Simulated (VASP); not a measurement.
# Li62CaO32 (a cell with a defect) in VASP: single point with PBEsol

Aim: the single point of Li62CaO32 (a cell with a defect) with PBEsol.

Everything below comes from runs of VASP 6.6.1. Logs are shortened: lines on timing, memory, paths and dates and some standing lists are left out, and cuts for length are marked.

### 1 The cell of the first run

The cell holds a defect, 95 atoms: a = 9.160 Å, b = 9.160 Å, c = 9.160 Å, α = 90.00°, β = 90.00°, γ = 90.00°.

### 2 Single point, PBEsol

Input file INCAR:

```
PREC = Accurate
ENCUT = 650
EDIFF = 1E-6
ISMEAR = 1
SIGMA = 0.05
LREAL = Auto
LASPH = T
NELM = 120
ALGO = Normal
ISIF = 2
LWAVE = F
LCHARG = F
GGA = PS
NBANDS = 247
ISYM = 0
GGA_COMPAT = F
```

Input file KPOINTS:

```
Automatic mesh
0
Gamma
  1 1 1
  0.25 0.25 0.25
```

Input file POSCAR:

```
Li62CaO32
1.0
    9.1597740000      0.0000000000      0.0000000000
    0.0000000000      9.1597740000      0.0000000000
    0.0000000000      0.0000000000      9.1597740000
Li Ca O
62 1 32
Direct
    0.3927560000      0.1243570000      0.1523490000
    0.3635440000      0.1280290000      0.6044390000
    0.3770320000      0.6231000000      0.1341090000
    0.8669260000      0.1182170000      0.1418430000
    0.8830820000      0.1280530000      0.6211020000
    0.8885340000      0.6185890000      0.1257390000
    0.8607550000      0.6282130000      0.6428670000
    0.1073390000      0.3825240000      0.1234600000
    0.1079420000      0.3809020000      0.6216130000
    0.1130100000      0.8574030000      0.1231510000
    0.0974250000      0.8684740000      0.6495580000
    0.6217990000      0.3735850000      0.1280620000
    0.6367660000      0.3653650000      0.6324120000
    0.6060440000      0.8707860000      0.1354220000
    0.6123500000      0.8802160000      0.6311710000
    0.1197750000      0.1205970000      0.3735530000
    0.1268050000      0.1138870000      0.8745770000
    0.1084370000      0.6183970000      0.3811190000
    0.1414620000      0.6230630000      0.8732510000
    0.6159140000      0.1305530000      0.3619640000
    0.6442700000      0.1258670000      0.8897440000
    0.6151260000      0.6087210000      0.3667800000
    0.6402570000      0.6419200000      0.8718660000
    0.1270480000      0.1235410000      0.1465620000
    0.1201950000      0.1257380000      0.6208430000
    0.1388970000      0.6232340000      0.1274590000
    0.6192830000      0.0991330000      0.1317670000
    0.6153400000      0.1223730000      0.6285350000
    0.6293450000      0.6183200000      0.1239530000
    0.6382850000      0.6204760000      0.6226550000
    0.3727840000      0.3872080000      0.3699770000
    0.3695890000      0.3678310000      0.8691790000
    0.3771870000      0.8835220000      0.3560590000
    0.3874520000      0.8511550000      0.8745270000
    0.8869890000      0.4034220000      0.3836100000
    0.8901280000      0.3887740000      0.8793860000
    0.8656440000      0.8911190000      0.3722670000
    0.8637210000      0.8613200000      0.8795880000
    0.3775250000      0.3517240000      0.1233640000
    0.3900270000      0.3844130000      0.6326430000
    0.3699390000      0.8797020000      0.1405470000
    0.3713110000      0.8657880000      0.6097870000
    0.8626370000      0.3567140000      0.1232370000
    0.8676300000      0.3805120000      0.6354490000
    0.8857130000      0.8829290000      0.1275900000
    0.8934230000      0.8841360000      0.6284940000
    0.3780790000      0.1290050000      0.3712980000
    0.3836490000      0.1132360000      0.8760840000
    0.3642500000      0.6167660000      0.3897630000
    0.3730250000      0.6270810000      0.8793090000
    0.8736250000      0.1272860000      0.3554600000
    0.8866660000      0.1196910000      0.8678680000
    0.8609500000      0.6188210000      0.3699150000
    0.8692000000      0.6408980000      0.8765720000
    0.1445030000      0.3797080000      0.3724200000
    0.1238010000      0.3601720000      0.8931580000
    0.1305650000      0.8738320000      0.3718200000
    0.1200050000      0.8633320000      0.8675560000
    0.6210040000      0.3820610000      0.3766030000
    0.6376260000      0.3681500000      0.8665810000
    0.6257100000      0.8817450000      0.3676620000
    0.6327740000      0.8723910000      0.8564320000
    0.4062700000      0.6232740000      0.6222760000
    0.0018240000      0.9866110000      0.9917000000
    0.0086450000      0.0088570000      0.5085930000
    0.0063670000      0.5037820000      0.0115850000
    0.0056920000      0.5104400000      0.5004750000
    0.4989750000      0.0042840000      0.0207870000
    0.5128610000      0.9771080000      0.5074520000
    0.5264140000      0.5192380000      0.0124560000
    0.5075500000      0.4822540000      0.4864890000
    0.2574910000      0.2650290000      0.0033110000
    0.2554690000      0.2599780000      0.5009130000
    0.2519030000      0.7640960000      0.0104430000
    0.2575200000      0.7390230000      0.5170860000
    0.7496670000      0.2399130000      0.9954970000
    0.7353310000      0.2477490000      0.4998180000
    0.7532000000      0.7409370000      0.9859700000
    0.7632980000      0.7575080000      0.5039430000
    0.2426840000      0.9984230000      0.2541890000
    0.2530190000      0.9789760000      0.7695910000
    0.2367210000      0.5096860000      0.2558010000
    0.2641600000      0.4886620000      0.7528580000
    0.7548560000      0.9995400000      0.2609030000
    0.7578570000      0.0107230000      0.7489260000
    0.7521640000      0.5053830000      0.2628300000
    0.7428590000      0.4897280000      0.7599030000
    0.0017410000      0.2448020000      0.2356600000
    0.0023250000      0.2741970000      0.7472520000
    0.9892580000      0.7424130000      0.2504880000
    0.0185020000      0.7508690000      0.7488700000
    0.5017230000      0.2590410000      0.2302130000
    0.5206910000      0.2614430000      0.7352910000
    0.5081270000      0.7436870000      0.2754130000
    0.4778980000      0.7428040000      0.7850530000
```

Potentials or basis: VASP PAW PBE potentials, release 64 (Li_sv, Ca_sv, O).

The run is started by

```bash
$ cat potpaw_PBE.64/Li_sv/POTCAR potpaw_PBE.64/Ca_sv/POTCAR potpaw_PBE.64/O/POTCAR > POTCAR
$ mpirun -np 1 vasp_std > vasp.out
```

OUTCAR:

```text
PREC = Accurate
   ENCUT = 650
   EDIFF = 1E-6
   ISMEAR = 1
   LREAL = Auto
   LASPH = T
   NELM = 120
   ISIF = 2
   GGA = PS
   ISYM = 0

 ion  position               nearest neighbor table
   1  0.393  0.124  0.152-  92 1.74  68 1.90  47 2.01  80 2.02  27 2.10  39 2.10  72 2.25  41 2.25
                            24 2.43  48 2.53
   2  0.364  0.128  0.604-  73 1.83  69 2.14  47 2.14  25 2.23  93 2.24  81 2.28  28 2.32  40 2.38
                            42 2.40  48 2.50
   3  0.377  0.623  0.134-  82 1.99  70 2.00  74 2.07  94 2.08  26 2.18  29 2.31  50 2.33  49 2.35
                            41 2.35  39 2.49
   4  0.867  0.118  0.142-  84 1.85  88 1.90  51 1.96  76 2.05  45 2.17  43 2.19  64 2.21  27 2.28
                            24 2.38  52 2.52
   5  0.883  0.128  0.621-  65 1.89  85 1.96  77 2.07  89 2.08  25 2.17  46 2.24  52 2.26  44 2.32
                            51 2.43  28 2.45
   6  0.889  0.619  0.126-  66 1.83  90 1.86  86 2.05  78 2.11  53 2.25  26 2.29  54 2.30  29 2.37
                            43 2.41  45 2.42
   7  0.861  0.628  0.643-  79 1.95  87 1.98  30 2.05  91 2.07  54 2.15  67 2.15  44 2.27  46 2.37
                            53 2.50
   8  0.107  0.383  0.123-  66 1.77  88 1.89  82 2.06  72 2.06  56 2.12  26 2.22  43 2.25  55 2.31
                            24 2.39  39 2.49
   9  0.108  0.381  0.622-  89 1.79  67 1.88  73 2.07  83 2.11  44 2.20  55 2.31  25 2.34  56 2.50
[... 115 lines left out ...]
  67  0.006  0.510  0.500-  18 1.75  35 1.81   9 1.88  53 2.04  55 2.10  44 2.13   7 2.15
  68  0.499  0.004  0.021-  27 1.73  14 1.89   1 1.90  48 1.97  41 1.98  21 2.11  34 2.19
  69  0.513  0.977  0.507-  15 1.70  61 1.86  42 1.90  28 1.97  33 2.05   2 2.14  20 2.15  47 2.24

  70  0.526  0.519  0.012-  29 1.66  12 1.91  23 2.00   3 2.00  50 2.11  60 2.18
  71  0.508  0.482  0.486-  59 1.71  31 1.85  22 1.87  40 1.94  49 2.01  63 2.02  13 2.08  30 2.14

  72  0.257  0.265  0.003-  39 1.75  56 1.81  32 1.86   8 2.06  48 2.15  17 2.18  24 2.20   1 2.25

  73  0.255  0.260  0.501-   2 1.83  55 1.90  31 1.99  47 2.03  25 2.06  40 2.07   9 2.07  16 2.13
[... 36 lines left out ...]
  94  0.508  0.744  0.275-  22 1.79  61 1.86  33 1.90  14 1.95  49 2.05   3 2.08  29 2.12  41 2.16

  95  0.478  0.743  0.785-  34 1.53  50 1.67  23 1.92  62 1.96  63 1.96  42 2.19  15 2.26

IMPORTANT INFORMATION: All symmetrisations will be switched off!
NOSYMM: (Re-)initialisation of all symmetry stuff for point group C_1.

----------------------------------------------------------------------------------------

                                     Primitive cell

  volume of cell :     768.5184

  direct lattice vectors                    reciprocal lattice vectors
     9.159774000  0.000000000  0.000000000     0.109172999  0.000000000  0.000000000
     0.000000000  9.159774000  0.000000000     0.000000000  0.109172999  0.000000000
     0.000000000  0.000000000  9.159774000     0.000000000  0.000000000  0.109172999

  length of vectors
     9.159774000  9.159774000  9.159774000     0.109172999  0.109172999  0.109172999

  position of ions in fractional coordinates (direct lattice)
     0.392756000  0.124357000  0.152349000
     0.363544000  0.128029000  0.604439000
     0.377032000  0.623100000  0.134109000
     0.866926000  0.118217000  0.141843000
     0.883082000  0.128053000  0.621102000
     0.888534000  0.618589000  0.125739000
[... 87 lines left out ...]
     0.508127000  0.743687000  0.275413000
     0.477898000  0.742804000  0.785053000

  ion indices of the primitive-cell ions
   primitive index   ion index
                 1           1
                 2           2
[... 116 lines left out ...]
   total plane-waves  NPLWV = 512000
   dimension x,y,z NGX =    80 NGY =   80 NGZ =   80
   dimension x,y,z NGXF=   160 NGYF=  160 NGZF=  160
   ions per type =              62   1  32
   NGX,Y,Z   is equivalent  to a cutoff of  14.52, 14.52, 14.52 a.u.
   NGXF,Y,Z  is equivalent  to a cutoff of  29.04, 29.04, 29.04 a.u.
 SYSTEM =  unknown system
   PREC   = accura    normal or accurate (medium, high low for compatibility)
   ISTART =      0    job   : 0-new  1-cont  2-samecut
   ICHARG =      2    charge: 1-file 2-atom 10-const
   ISPIN  =      1    spin polarized calculation?
   LNONCOLLINEAR =      F non collinear calculations
   LSORBIT =      F    spin-orbit coupling
   LASPH  =      T    aspherical Exc in radial PAW
   ENCUT  =  650.0 eV  47.77 Ry    6.91 a.u.  19.04 19.04 19.04*2*pi/ulx,y,z
   NELM   =    120;   NELMIN=  2; NELMDL= -5     # of ELM steps
   EDIFF  = 0.1E-05   stopping-criterion for ELM
   LREAL  =      T    real-space projection
   EDIFFG = 0.1E-04   stopping-criterion for IOM
   NSW    =      0    number of steps for IOM
   IBRION =     -1    ionic relax: 0-MD 1-quasi-New 2-CG
   NFREE  =      0    steps in history (QN), initial steepest desc. (CG)
   ISIF   =      2    stress and relaxation
   ISYM   =      0    0-nonsym 1-usesym 2-fastsym
   POTIM  = 0.5000    time-step for ionic-motion
   TEBEG  =    0.0;   TEEND  =   0.0 temperature during run
   PSTRESS=    0.0 pullay stress
   NELECT =     388.0000    total number of electrons
   NUPDOWN=      -1.0000    fix difference up-down
   EMIN   =  10.00;   EMAX   =-10.00  energy-range for DOS
   EFERMI =   0.00;   METHOD = LEGACY
   ISMEAR =     1;   SIGMA  =   0.05  broadening in eV -4-tet -1-fermi 0-gaus
   EFERMI_NEDOS =   21; number of points for ismear=-14 and -15
   IALGO  =     38    algorithm
   IMIX   =      4    mixing-type and parameters
     AMIX     =   0.40;   BMIX     =  1.00
     AMIX_MAG =   1.60;   BMIX_MAG =  1.00
  volume/ion in A,a.u.               =       8.09        54.59
  Fermi-wavevector in a.u.,A,eV,Ry     =   1.303569  2.463388 23.120269  1.699292
  Thomas-Fermi vector in A             =   2.434562
   LORBIT       =      0    0 simple, 1 ext, 2 COOP (PROOUT), +10 PAW based schemes
   GGA     = PS    functional components
   LHFCALC =     F    Hartree Fock is set to
   AEXX    =    0.0000 exact exchange contribution
   IVDW    =     0    specifies the selected vdW correction
   LEPSILON=     F    determine dielectric tensor
   LRPA    =     F    only Hartree local field effects (RPA)
 non-spin polarized calculation
 Methfessel and Paxton  Order N= 1 SIGMA  =   0.05
  energy-cutoff  :      650.00
  volume of cell :      768.52
 maximum number of plane-waves:     28948
 NGX is ok and might be reduce to    80
   NGX = 39   NGY = 39   NGZ = 39

 number of electron     388.0000000 magnetization

 Free energy of the ion-electron system (eV)
  ---------------------------------------------------
  ext. energy  EPLUGINS =         0.00000000
  ---------------------------------------------------
  free energy    TOTEN  =      -454.48156918 eV

  energy without entropy =     -454.48469485  energy(sigma->0) =     -454.48261107

 E-fermi :   2.1332     XC(G=0): -10.0449

 val. band max:        2.0973113513   @ k =  -0.2500  -0.2500   0.2500
 cond. band min:       5.9982265951   @ k =  -0.2500   0.2500   0.2500
 fundamental gap:      3.9009152437
 Fermi energy:         2.1331588098

 k-point     1 :       0.2500    0.2500    0.2500
  band No.  band energies     occupation
      1     -42.9194      2.00000
      2     -42.3833      2.00000
      3     -41.7905      2.00000
      4     -41.5558      2.00000
      5     -41.5008      2.00000
      6     -41.4680      2.00000
[... 825 lines left out ...]
    205       7.6394      0.00000
    206       7.8045      0.00000
 [bands above 206 left out]

------------------------ aborting loop because EDIFF is reached ----------------------------------------

  FORCE on cell =-STRESS in cart. coord.  units (eV):
  Direction    XX          YY          ZZ          XY          YZ          ZX
  --------------------------------------------------------------------------------------
  -------------------------------------------------------------------------------------
  Total       29.1457659     32.2610678     31.2767653     -0.7783359      6.8310204      2.0412000
  in kB       60.7619607     67.2566211     65.2045855     -1.6226444     14.2410460      4.2554145
  external PRESSURE =      64.4077224 kB  Pullay stress =       0.0000000 kB

 VOLUME and BASIS-vectors are now :
 -----------------------------------------------------------------------------
  energy-cutoff  :      650.00
  volume of cell :      768.52
      direct lattice vectors                 reciprocal lattice vectors
     9.159774000  0.000000000  0.000000000     0.109172999  0.000000000  0.000000000
     0.000000000  9.159774000  0.000000000     0.000000000  0.109172999  0.000000000
     0.000000000  0.000000000  9.159774000     0.000000000  0.000000000  0.109172999

 POSITION                                       TOTAL-FORCE (eV/Angst)
 -----------------------------------------------------------------------------------
      3.59756      1.13908      1.39548        -1.330624     -0.489341     -1.915718
      3.32998      1.17272      5.53652         0.540735     -0.236288      1.153619
      3.45353      5.70746      1.22841         0.341045     -0.059665     -0.099683
      7.94085      1.08284      1.29925         0.339525      0.306906     -1.785774
      8.08883      1.17294      5.68915        -0.861684      0.488888     -0.209133
      8.13877      5.66614      1.15174        -0.464186      0.091930      0.085070
[... 87 lines left out ...]
      4.65433      6.81200      2.52272        -0.994995      0.683954     -1.421804
      4.37744      6.80392      7.19091         5.511165      0.987552     -1.972085
 -----------------------------------------------------------------------------------
    total drift:                               -0.015866      0.007584      0.011578

  FREE ENERGIE OF THE ION-ELECTRON SYSTEM (eV)
  ---------------------------------------------------
  free  energy   TOTEN  =      -454.4815691795 eV

  energy  without entropy=     -454.4846948518  energy(sigma->0) =     -454.48261107
```

Run time: 76 min. Hardware: 1 thread of Intel Xeon 8259CL, shared host; peak memory 1.4 GiB.

What came out:

```
Free energy            : -454.4816 eV
Pressure               : 6.4 GPa
Largest force          : 5.936 eV/Å
Band gap on the k mesh : 3.90 eV
```

Forces in eV/Å, atoms in the order of the input:
```
Li  -1.331 -0.489 -1.916
Li   0.541 -0.236  1.154
Li   0.341 -0.060 -0.100
Li   0.340  0.307 -1.786
Li  -0.862  0.489 -0.209
Li  -0.464  0.092  0.085
Li   2.181  0.186 -0.943
Li   0.859 -0.329  0.565
Li   1.086  1.203  0.095
Li   0.376  0.570 -0.352
Li   3.009  0.758 -2.220
Li   0.435  0.309 -0.627
Li   0.141  0.203 -0.981
Li   0.886 -0.753 -0.671
Li   1.616 -0.271 -0.208
Li   0.094  0.427  0.505
Li   0.446 -0.076  0.428
Li   0.276  0.772  0.541
Li  -0.803 -0.232 -0.767
Li   0.910  0.257  1.053
Li  -0.702 -0.379 -0.767
Li   0.547  0.691  0.177
Li  -1.337 -1.708  0.574
Li   0.261 -0.088 -1.661
Li   0.525  0.459  0.453
Li  -0.626  0.206 -0.109
Li   1.043  1.495 -0.333
Li   0.807  0.071 -0.297
Li   1.084  0.875  0.631
Li   1.386 -0.296 -0.354
Li   0.134 -0.667 -0.116
Li   0.629  0.046  0.293
Li   0.161 -0.858  1.544
Li  -2.775  3.279  2.486
Li  -0.290 -1.294 -0.236
Li  -0.422 -0.173  0.009
Li   0.874 -1.396  1.005
Li   1.200  1.199 -0.305
Li  -0.408  1.744 -0.534
Li  -0.606 -1.878 -0.388
Li  -0.542 -0.283 -1.434
Li  -0.898  1.614  0.911
Li   0.256  0.600  0.224
Li   0.375 -0.059 -0.549
Li  -0.674 -0.772 -0.223
Li  -1.272 -0.448 -0.227
Li  -0.547  0.359  0.527
Li  -0.187 -0.015  0.270
Li  -0.428  0.637 -1.700
Li  -0.357 -1.463  1.948
Li  -0.012  0.951  1.696
Li  -0.193  0.321  0.467
Li   0.851  1.571  0.938
Li   1.637 -1.333 -0.128
Li  -1.061 -0.171  0.404
Li   0.263  0.800 -0.890
Li  -0.485 -0.571  0.850
Li   0.650  0.374  1.295
Li   1.154 -1.253 -0.468
Li  -0.551  0.199  0.990
Li   0.441 -0.855  1.187
Li  -0.190  0.484  1.250
Ca  -3.400 -0.992  0.925
O   -0.437  0.659  0.721
O   -0.380 -0.295 -0.793
O   -0.439 -0.161 -0.994
O   -1.553 -1.497 -0.074
O    0.049 -0.860 -0.638
O   -1.855  1.860 -1.223
O   -1.993 -1.514 -1.023
O    0.564  0.020 -0.315
O   -0.518 -1.583 -0.002
O    0.091 -0.801 -0.725
O    0.358 -1.544  0.130
O   -0.986  1.837 -2.721
O    0.752  0.564  1.141
O    0.928 -0.062 -0.524
O   -0.341  1.519  1.383
O   -1.404 -0.470  0.875
O    0.991  0.339  0.483
O    0.292  1.512 -1.461
O    1.459 -0.532  0.014
O    0.237  0.100  0.902
O   -1.122  0.290 -1.268
O   -0.608 -1.124  0.189
O   -0.457 -1.074 -1.194
O    0.642  1.853 -1.092
O   -0.432 -0.006  1.094
O   -0.277 -1.966  0.540
O    0.644  1.106 -0.032
O   -3.580 -1.492  2.036
O    0.348 -1.296  2.515
O   -1.880 -1.205  1.470
O   -0.995  0.684 -1.422
O    5.511  0.988 -1.972
```

Stress tensor (GPa, compression positive):
```
 6.08 -0.16  0.43
-0.16  6.73  1.42
 0.43  1.42  6.52
```

Caveat: the PAW data sets were made with another functional, which shifts forces and pressure a little.
